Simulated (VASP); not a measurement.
# HfO2 in VASP: a series of runs

HfO2 is run at these levels: HSE06, r2SCANh; tasks: single point.

Everything below comes from runs of VASP 6.6.1. Logs are shortened: lines on timing, memory, paths and dates and some standing lists are left out, and cuts for length are marked.

## Step 1: The cell of the first run

The cell holds a slab with vacuum, 3 atoms: a = 3.232 Å, b = 3.232 Å, c = 29.276 Å, α = 90.00°, β = 90.00°, γ = 120.00°.

## Step 2: Single point, HSE06

File POSCAR:

```
HfO2
1.0
    3.2321256661      0.0000000000      0.0000000000
   -1.6160628331      2.7991029351      0.0000000000
    0.0000000000      0.0000000000     29.2760023432
Hf O
1 2
Direct
    0.0000000000      0.0000000000      0.3074190217
    0.3333333333      0.6666666667      0.3401971081
    0.6666666667      0.3333333333      0.2746409353
```

File INCAR.step1:

```
SYSTEM = HfO2
PREC = Accurate ; ENCUT = 520
EDIFF = 1E-5 ; ISMEAR = 0
SIGMA = 0.01 ; LREAL = .FALSE.
LASPH = .TRUE. ; NELM = 100
ALGO = Normal ; ISIF = 2
LWAVE = .TRUE. ; LCHARG = .FALSE.
LDIPOL = .TRUE. ; IDIPOL = 3
DIPOL = 0.5 0.5 0.307 ; NBANDS = 18
GGA = PE
```

File INCAR.step2:

```
SYSTEM = HfO2
PREC = Accurate ; ENCUT = 520
EDIFF = 1E-6 ; ISMEAR = 0
SIGMA = 0.01 ; LREAL = .FALSE.
LASPH = .TRUE. ; NELM = 100
ALGO = Normal ; ISIF = 2
LWAVE = .FALSE. ; LCHARG = .FALSE.
LDIPOL = .TRUE. ; IDIPOL = 3
DIPOL = 0.5 0.5 0.307 ; GGA = PE
LHFCALC = .TRUE. ; HFSCREEN = 0.2079
PRECFOCK = Normal ; NBANDS = 18
ISTART = 1
```

File KPOINTS:

```
regular mesh
0
G
  6 6 1
  0 0 0
```

Potentials or basis: VASP PAW PBE potentials, release 64 (Hf_pv, O).

The run is started by

```
$ cat potpaw_PBE.64/Hf_pv/POTCAR potpaw_PBE.64/O/POTCAR > POTCAR
$ cp INCAR.step1 INCAR
$ mpirun -np 1 vasp_std > vasp.out
$ cp INCAR.step2 INCAR
$ mpirun -np 1 vasp_std > vasp.out
```

OUTCAR:

```text
SYSTEM = HfO2
   PREC = Accurate
   ENCUT = 520
   EDIFF = 1E-6
   ISMEAR = 0
   LREAL = .FALSE.
   LASPH = .TRUE.
   NELM = 100
   ISIF = 2
   GGA = PE
   LHFCALC = .TRUE.
   HFSCREEN = 0.2079
   PRECFOCK = Normal
   ISTART = 1

 ion  position               nearest neighbor table
   1  0.000  0.000  0.307-   2 2.10   3 2.10   3 2.10   2 2.10   3 2.10   2 2.10
   2  0.333  0.667  0.340-   1 2.10   1 2.10   1 2.10
   3  0.667  0.333  0.275-   1 2.10   1 2.10   1 2.10

  LATTYP: Found a hexagonal cell.
 ALAT       =     3.2321256661
 C/A-ratio  =     9.0578168573

  Lattice vectors:

 A1 = (   3.2321256661,   0.0000000000,   0.0000000000)
 A2 = (  -1.6160628331,   2.7991029351,   0.0000000000)
 A3 = (   0.0000000000,   0.0000000000,  29.2760023432)

Analysis of symmetry for initial positions (statically):
=====================================================================
 Subroutine PRICEL returns:
 Original cell was already a primitive cell.

 Routine SETGRP: Setting up the symmetry group for a
 hexagonal supercell.

 Subroutine GETGRP returns: Found 12 space group operations
 (whereof  6 operations were pure point group operations)
 out of a pool of 24 trial point group operations.

The static configuration has the point symmetry C_3v.
 The point group associated with its full space group is D_3d.

Analysis of symmetry for dynamics (positions and initial velocities):
=====================================================================
 Subroutine PRICEL returns:
 Original cell was already a primitive cell.

 Routine SETGRP: Setting up the symmetry group for a
 hexagonal supercell.

 Subroutine GETGRP returns: Found 12 space group operations
 (whereof  6 operations were pure point group operations)
 out of a pool of 24 trial point group operations.

The dynamic configuration has the point symmetry C_3v.
 The point group associated with its full space group is D_3d.

 Subroutine INISYM returns: Found 12 space group operations
 (whereof  6 operations are pure point group operations),
 and found     1 'primitive' translations

----------------------------------------------------------------------------------------

                                     Primitive cell

  volume of cell :     264.8615

  direct lattice vectors                    reciprocal lattice vectors
     3.232125666  0.000000000  0.000000000     0.309393911  0.178628658  0.000000000
    -1.616062833  2.799102935  0.000000000     0.000000000  0.357257315  0.000000000
     0.000000000  0.000000000 29.276002343     0.000000000  0.000000000  0.034157669

  length of vectors
     3.232125666  3.232125666 29.276002343     0.357257315  0.357257315  0.034157669

  position of ions in fractional coordinates (direct lattice)
     0.000000000  0.000000000  0.307419022
     0.333333333  0.666666667  0.340197108
     0.666666667  0.333333333  0.274640935

  ion indices of the primitive-cell ions
   primitive index   ion index
                 1           1
                 2           2
                 3           3

----------------------------------------------------------------------------------------

 KPOINTS: regular mesh

Automatic generation of k-mesh.
 Grid dimensions read from file:
 generate k-points for:    6    6    1

 Generating k-lattice:

  Cartesian coordinates                     Fractional coordinates (reciprocal lattice)
     0.051565652  0.029771443  0.000000000     0.166666667  0.000000000  0.000000000
     0.000000000  0.059542886  0.000000000     0.000000000  0.166666667  0.000000000
     0.000000000  0.000000000  0.034157669     0.000000000  0.000000000  1.000000000

  Length of vectors
     0.059542886  0.059542886  0.034157669

  Shift w.r.t. Gamma in fractional coordinates (k-lattice)
     0.000000000  0.000000000  0.000000000

 Subroutine IBZKPT returns following result:
 ===========================================

 Found      7 irreducible k-points:

 Following reciprocal coordinates:
            Coordinates               Weight
  0.000000  0.000000  0.000000      1.000000
  0.166667 -0.000000  0.000000      6.000000
  0.333333  0.000000  0.000000      6.000000
  0.500000 -0.000000  0.000000      3.000000
  0.166667  0.166667  0.000000      6.000000
  0.333333  0.166667  0.000000     12.000000
  0.333333  0.333333  0.000000      2.000000
   k-points           NKPTS =      7   k-points in BZ     NKDIM =     36   number of bands    NBANDS=     18
   number of dos      NEDOS =    301   number of ions     NIONS =      3
   total plane-waves  NPLWV = 129024
   dimension x,y,z NGX =    24 NGY =   24 NGZ =  224
   dimension x,y,z NGXF=    48 NGYF=   48 NGZF=  448
   ions per type =               1   2
   NGX,Y,Z   is equivalent  to a cutoff of  12.34, 12.34, 12.72 a.u.
   NGXF,Y,Z  is equivalent  to a cutoff of  24.69, 24.69, 25.44 a.u.
 SYSTEM =  HfO2
   PREC   = accura    normal or accurate (medium, high low for compatibility)
   ISTART =      1    job   : 0-new  1-cont  2-samecut
   ICHARG =      0    charge: 1-file 2-atom 10-const
   ISPIN  =      1    spin polarized calculation?
   LNONCOLLINEAR =      F non collinear calculations
   LSORBIT =      F    spin-orbit coupling
   LASPH  =      T    aspherical Exc in radial PAW
   ENCUT  =  520.0 eV  38.22 Ry    6.18 a.u.   6.01  6.01 54.43*2*pi/ulx,y,z
   NELM   =    100;   NELMIN=  2; NELMDL=  0     # of ELM steps
   EDIFF  = 0.1E-05   stopping-criterion for ELM
   LREAL  =      F    real-space projection
   EDIFFG = 0.1E-04   stopping-criterion for IOM
   NSW    =      0    number of steps for IOM
   IBRION =     -1    ionic relax: 0-MD 1-quasi-New 2-CG
   NFREE  =      0    steps in history (QN), initial steepest desc. (CG)
   ISIF   =      2    stress and relaxation
   ISYM   =      3    0-nonsym 1-usesym 2-fastsym
   POTIM  = 0.5000    time-step for ionic-motion
   TEBEG  =    0.0;   TEEND  =   0.0 temperature during run
   PSTRESS=    0.0 pullay stress
   NELECT =      22.0000    total number of electrons
   NUPDOWN=      -1.0000    fix difference up-down
   EMIN   =  10.00;   EMAX   =-10.00  energy-range for DOS
   EFERMI =   0.00;   METHOD = LEGACY
   ISMEAR =     0;   SIGMA  =   0.01  broadening in eV -4-tet -1-fermi 0-gaus
   EFERMI_NEDOS =   21; number of points for ismear=-14 and -15
   IALGO  =     38    algorithm
   IMIX   =      1    mixing-type and parameters
     AMIX     =   0.40;   BMIX     =  1.00
     AMIX_MAG =   1.60;   BMIX_MAG =  1.00
  volume/ion in A,a.u.               =      88.29       595.79
  Fermi-wavevector in a.u.,A,eV,Ry     =   0.714293  1.349817  6.941880  0.510214
  Thomas-Fermi vector in A             =   1.802154
   LORBIT       =      0    0 simple, 1 ext, 2 COOP (PROOUT), +10 PAW based schemes
   GGA     = PE    functional components
   LHFCALC =     T    Hartree Fock is set to
   PRECFOCK=normal    Normal, Fast or Accurate (Low or Medium for compatibility)
   ENCUT4O =  -1.0   cutoff for four orbital integrals eV
   NKREDX  =     1    reduce k-point grid by
   NKREDY  =     1    reduce k-point grid by
   NKREDZ  =     1    reduce k-point grid by
   AEXX    =    0.2500 exact exchange contribution
   HFSCREEN=    0.2079 screening length (either q_TF or 0.3 A-1)
   HFSCREENC=   0.2079 screening length for correlation (either q_TF or 0.3 A-1)
   ENCUTFOCK=  -1.0 apply spherical cutoff to Coloumb kernel
   IVDW    =     0    specifies the selected vdW correction
   LEPSILON=     F    determine dielectric tensor
   LRPA    =     F    only Hartree local field effects (RPA)
 non-spin polarized calculation
 Gauss-broadening in eV      SIGMA  =   0.01
  energy-cutoff  :      520.00
  volume of cell :      264.86
 maximum number of plane-waves:      7236
  NGX = 20; NGY = 20; NGZ =180

 number of electron      22.0000009 magnetization

 dipolmoment           0.000000      0.000000     -0.000001 electrons x Angstroem

 Free energy of the ion-electron system (eV)
  ---------------------------------------------------
  ext. energy  EPLUGINS =         0.00000000
  ---------------------------------------------------
  free energy    TOTEN  =       -35.73986845 eV

  energy without entropy =      -35.73986845  energy(sigma->0) =      -35.73986845

 E-fermi :  -7.5558     XC(G=0):  -1.5460

 val. band max:       -7.6221999996   @ k =   0.1667   0.1667   0.0000
 cond. band min:      -1.0690806319   @ k =   0.5000  -0.0000   0.0000
 fundamental gap:      6.5531193678
 Fermi energy:        -7.5558466271

 k-point     1 :       0.0000    0.0000    0.0000
  band No.  band energies     occupation
      1     -38.1535      2.00000
      2     -37.6353      2.00000
      3     -37.6353      2.00000
      4     -26.3663      2.00000
      5     -24.2974      2.00000
      6     -11.5561      2.00000
[... 10 lines left out ...]
     17       1.5281      0.00000
     18       1.7754      0.00000

 k-point     2 :       0.1667   -0.0000    0.0000
  band No.  band energies     occupation
      1     -38.1025      2.00000
      2     -37.8934      2.00000
      3     -37.6801      2.00000
      4     -25.9048      2.00000
      5     -24.5759      2.00000
      6     -11.3992      2.00000
[... 10 lines left out ...]
     17       2.0078      0.00000
     18       2.2539      0.00000

 k-point     3 :       0.3333    0.0000    0.0000
  band No.  band energies     occupation
      1     -38.3733      2.00000
      2     -37.9878      2.00000
      3     -37.7683      2.00000
      4     -25.4413      2.00000
      5     -24.6395      2.00000
      6     -11.6415      2.00000
[... 10 lines left out ...]
     17       3.5813      0.00000
     18       3.7576      0.00000

 k-point     4 :       0.5000   -0.0000    0.0000
  band No.  band energies     occupation
      1     -38.5913      2.00000
      2     -37.9323      2.00000
      3     -37.8117      2.00000
      4     -25.6200      2.00000
      5     -24.2378      2.00000
      6     -12.2539      2.00000
[... 10 lines left out ...]
     17       4.8808      0.00000
     18       5.3793      0.00000

 k-point     5 :       0.1667    0.1667    0.0000
  band No.  band energies     occupation
      1     -38.2071      2.00000
      2     -38.0258      2.00000
      3     -37.7945      2.00000
      4     -25.2579      2.00000
      5     -24.9273      2.00000
      6     -11.0325      2.00000
[... 10 lines left out ...]
     17       3.0545      0.00000
     18       3.2554      0.00000

 k-point     6 :       0.3333    0.1667    0.0000
  band No.  band energies     occupation
      1     -38.4672      2.00000
      2     -37.9671      2.00000
      3     -37.9217      2.00000
      4     -25.3049      2.00000
      5     -24.5546      2.00000
      6     -11.6517      2.00000
[... 10 lines left out ...]
     17       4.9566      0.00000
     18       5.0619      0.00000

 k-point     7 :       0.3333    0.3333    0.0000
  band No.  band energies     occupation
      1     -38.2838      2.00000
      2     -38.2838      2.00000
      3     -37.9111      2.00000
      4     -24.8731      2.00000
      5     -24.8731      2.00000
      6     -10.8117      2.00000
[... 10 lines left out ...]
     17       5.9833      0.00000
     18       6.7656      0.00000

------------------------ aborting loop because EDIFF is reached ----------------------------------------

 vacuum level on the upper side and lower side of the slab       (xc-potential included)         0.001         0.001

  FORCE on cell =-STRESS in cart. coord.  units (eV):
  Direction    XX          YY          ZZ          XY          YZ          ZX
  --------------------------------------------------------------------------------------
  -------------------------------------------------------------------------------------
  Total       -1.0396320     -1.0396320     -0.7121411      0.0000000     -0.0000000     -0.0000000
  in kB       -6.2888516     -6.2888516     -4.3078220      0.0000000     -0.0000000     -0.0000000
  external PRESSURE =      -5.6285084 kB  Pullay stress =       0.0000000 kB

 VOLUME and BASIS-vectors are now :
 -----------------------------------------------------------------------------
  energy-cutoff  :      520.00
  volume of cell :      264.86
      direct lattice vectors                 reciprocal lattice vectors
     3.232125666  0.000000000  0.000000000     0.309393911  0.178628658  0.000000000
    -1.616062833  2.799102935  0.000000000     0.000000000  0.357257315  0.000000000
     0.000000000  0.000000000 29.276002343     0.000000000  0.000000000  0.034157669

 POSITION                                       TOTAL-FORCE (eV/Angst)
 -----------------------------------------------------------------------------------
      0.00000      0.00000      9.00000        -0.000000     -0.000000     -0.000000
     -0.00000      1.86607      9.95961        -0.000000     -0.000000     -0.344240
      1.61606      0.93303      8.04039         0.000000      0.000000      0.344240
 -----------------------------------------------------------------------------------
    total drift:                                0.000000      0.000000     -0.000065

  FREE ENERGIE OF THE ION-ELECTRON SYSTEM (eV)
  ---------------------------------------------------
  free  energy   TOTEN  =       -35.7398684535 eV

  energy  without entropy=      -35.7398684535  energy(sigma->0) =      -35.73986845

 vacuum level on the upper side and lower side of the slab         1.372         1.372
```

Wall time 21 min (1 thread of Intel Xeon 6975P-C (Granite Rapids), shared host); peak memory 0.51 GiB.

Results:

```yaml
Free_energy: -35.7399 eV
Largest_force: 0.344 eV/Å
Band_gap_on_the_k_mesh: 6.55 eV, indirect (least direct gap 6.80 eV)
```

Forces in eV/Å, atoms in the order of the input:
```
Hf   0.000  0.000  0.000
O    0.000  0.000 -0.344
O    0.000  0.000  0.344
```

Levels at points of the mesh, in eV from the valence-band top:
| k point | band 8 | band 9 | band 10 | band 11 | band 12 | band 13 | band 14 | band 15 |
| --- | --- | --- | --- | --- | --- | --- | --- | --- |
| (0.00, 0.00, 0.00) | -3.48 | -0.68 | -0.27 | -0.27 | 6.84 | 6.84 | 7.23 | 8.70 |
| (0.50, 0.00, 0.00) | -1.99 | -1.35 | -1.09 | -0.45 | 6.55 | 7.82 | 9.02 | 11.71 |

Caveat: the PAW data sets were made with another functional, which shifts forces and pressure a little; spin-orbit coupling is left out, which moves the levels of the heavy elements.

## Step 3: Single point, r2SCANh

POSCAR is that of step 2.

File INCAR.step1:

```
PREC = Accurate
ENCUT = 520
EDIFF = 1E-5
ISMEAR = 0
SIGMA = 0.01
LREAL = F
LASPH = T
NELM = 60
ALGO = Normal
ISIF = 2
LWAVE = T
LDIPOL = T
IDIPOL = 3
DIPOL = 0.5 0.5 0.307
GGA = PE
NBANDS = 18
```

File INCAR.step2:

```
PREC = Accurate
ENCUT = 520
EDIFF = 1E-7
ISMEAR = 0
SIGMA = 0.01
LREAL = F
LASPH = T
NELM = 60
ALGO = Normal
ISIF = 2
LWAVE = F
LCHARG = T
LDIPOL = T
IDIPOL = 3
DIPOL = 0.5 0.5 0.307
METAGGA = R2SCAN
LHFCALC = T
AEXX = 0.1
LMIXTAU = T
PRECFOCK = Normal
LELF = T
LVHAR = T
LVACPOTAV = T
ISTART = 1
NBANDS = 18
```

File KPOINTS:

```
regular mesh
0
Gamma
  6 6 1
```

Potentials or basis: VASP PAW PBE potentials, release 64 (Hf_pv, O).

The run is started by

```
$ cat potpaw_PBE.64/Hf_pv/POTCAR potpaw_PBE.64/O/POTCAR > POTCAR
$ cp INCAR.step1 INCAR
$ mpirun -np 1 vasp_std > vasp.out
$ cp INCAR.step2 INCAR
$ mpirun -np 1 vasp_std > vasp.out
```

Wall time 63 min (1 thread of Intel Xeon Platinum 8375C at 2.90GHz (Ice Lake), shared host); peak memory 0.45 GiB.

Results (log left out):

```
Free energy                            : -67.4787 eV
Largest force                          : 0.350 eV/Å
Band gap on the k mesh                 : 6.37 eV, indirect (least direct gap 6.62 eV)
Ionisation potential of the upper face : 8.83 eV
```

Forces in eV/Å, atoms in the order of the input:
```
Hf   0.000  0.000  0.000
O    0.000  0.000 -0.350
O    0.000  0.000  0.350
```

Levels at points of the mesh, in eV from the valence-band top:
```tsv
k point	band 9	band 10	band 11	band 12	band 13	band 14
(0.00, 0.00, 0.00)	-0.66	-0.27	-0.27	6.64	6.64	7.19
(0.50, 0.00, 0.00)	-1.31	-1.07	-0.44	6.37	7.58	8.73
```

Caveat: the PAW data sets were made with another functional, which shifts forces and pressure a little; spin-orbit coupling is left out, which moves the levels of the heavy elements.
